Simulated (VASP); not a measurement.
**Fe: single point with PBEsol**

The system is Fe.

```xyz
2
Lattice="2.3849 0.0000 0.0000 -1.1924 2.0654 0.0000 0.0000 0.0000 3.7642" Properties=species:S:1:pos:R:3 pbc="T T T"
Fe    0.0000    1.3769    0.9410
Fe    1.1924    0.6885    2.8231
```

This cell differs from its parent crystal: volume scaled by 0.9405.

```yaml
Program: VASP 6.6.1
Task: single point
Functional: PBEsol
Potentials_or_basis: VASP PAW PBE potentials, release 64 (Fe)
Cutoff: 520 eV
k_mesh: 17 × 17 × 10
Occupations: fermi-dirac, width 0.08 eV
Spin: no spin polarisation
```

| Property | Result |
| --- | --- |
| Pressure | 20.7 GPa |
| Band gap on the k mesh | zero (band 8 reaches 8.84 eV, above the bottom of band 9 at 6.73 eV) |

Stress tensor (GPa, compression positive):
```
20.07  0.00  0.00
 0.00 20.07  0.00
 0.00  0.00 21.82
```

Levels at points of the mesh, in eV from the Fermi level:
```tsv
k point	band 6	band 7	band 8	band 9	band 10	band 11
(0.00, 0.00, 0.00)	-1.37	-1.37	-0.98	-0.98	0.57	0.82
(0.00, 0.00, 0.50)	-2.05	-2.05	-2.05	0.37	0.37	0.37
```

It took 26 s on 1 thread of AMD EPYC 9R14 (Zen 4) (shared host), peak memory 0.13 GiB.

Caveat: the PAW data sets were made with another functional, which shifts forces and pressure a little; the run has no spin polarisation. Spin polarisation is off, so any magnetic state and its effect on volume and gap are missing.
